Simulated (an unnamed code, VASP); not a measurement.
**TiNi: VASP beside the unnamed code**

```
CELL_PARAMETERS angstrom
3.82195 0.00000 0.00000
0.00000 3.82195 0.00000
0.00000 0.00000 3.63625
ATOMIC_POSITIONS crystal
Ti 0.00000 0.50000 0.48080
Ti 0.50000 0.00000 0.51920
Ni 0.50000 0.50000 0.00000
Ni 0.00000 0.00000 0.00000
```

Alike in both runs: task single point; functional LDA; k mesh 10 × 10 × 10; occupations gaussian, width 0.05 eV; no spin polarisation.

|  | VASP | unnamed code |
| --- | --- | --- |
| version | VASP 6.6.1 | unnamed code |
| potentials or method | VASP PAW LDA potentials, release 64 (Ti_sv, Ni) | scalar-relativistic, plane waves, PAW |
| plane-wave cutoff (eV) | 550 | 420 |
| valence electrons in the cell | 44 | 60 |

The unnamed code gave:

```
gap on the k mesh at the Fermi level (eV)                     : none
pressure (GPa)                                                : -10.8
traceless stress, the component that is largest in VASP (GPa) : -2.01
rms of the force components (eV/Å)                            : 0.029
```

Q: What did VASP give for the same quantities?

A: gap on the k mesh at the Fermi level (eV): none; pressure (GPa): -10.7; traceless stress, the component that is largest in VASP (GPa): -2.13; rms of the force components (eV/Å): 0.029.

LDA's correlation is that of Perdew and Zunger in VASP and of Perdew and Wang (1992) in the unnamed code. Atom by atom the forces differ by 0.000 eV/Å (rms over components). A gap of «none» marks a metal or a gap that the smearing closes. VASP's potentials hold 44 valence electrons a cell and the unnamed code's 60, so a difference there can come from the potentials and not from the codes.

How long it took:

- unnamed code: 57 s of wall time on 1 thread of an Arm Neoverse N1, started by `dft run input.yaml --threads 1 --pin off --max-ram 2560MiB --backend cpu --events-out ev --progress --plain --runs-dir out`.

Each run was timed once on a shared host, so it is rough. A run may also have computed things that aren't shown. The unnamed code was a development build. These times show the scale of the cost.
